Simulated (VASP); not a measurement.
A run of VASP 6.6.1 is set up as follows.

File INCAR:

```
ALGO = Normal
EDIFF = 1E-7
EDIFFG = -0.005
ENCUT = 600
GGA = PE
IBRION = 2
ISIF = 4
ISMEAR = -1
LASPH = True
LCHARG = False
LREAL = False
LWAVE = False
NELM = 80
NSW = 50
PREC = Accurate
SIGMA = 0.05
```

KPOINTS

```
k-points
0
Gamma
  17 17 10
```

File POSCAR:

```
P
1.0
    2.0420767420      0.0000000000      0.0000000000
   -1.0210383710      1.7684903351      0.0000000000
    0.0000000000      0.0000000000      3.4582083863
P
2
Direct
    0.3333333333      0.6666666667      0.2500000000
    0.6666666667      0.3333333333      0.7500000000
```

Potentials or basis: VASP PAW PBE potentials, release 64 (P).

Launch:

```console
$ cat potpaw_PBE.64/P/POTCAR > POTCAR
$ mpirun -np 1 vasp_std > vasp.out
```

Problem. Estimate the band gap on the k mesh.

Solution. Zero (bands 5 and 6 overlap by 20.80 eV).

The path:
| step | energy change (eV) | largest force (eV/Å) | pressure (GPa) | volume (Å³) |
| --- | --- | --- | --- | --- |
| 1 | 0.0000 | 0.0000 | 387.08 | 12.49 |
| 2 | 0.0177 | 0.0000 | 393.48 | 12.49 |
| 3 | -0.0322 | 0.0000 | 387.66 | 12.49 |
| 4 | -0.0323 | 0.0000 | 387.44 | 12.49 |
| 5 | -0.0323 | 0.0000 | 387.49 | 12.49 |
| 6 | -0.0323 | 0.0000 | 387.43 | 12.49 |
| 7 | -0.0323 | 0.0000 | 387.47 | 12.49 |

Timing: the PBE cell relaxation behind this (2 atoms in its input) took 50 s (wall time) on one MPI rank of Intel Xeon Platinum 8259CL (Skylake/Cascade Lake). The host was shared with other jobs, which can slow a run.
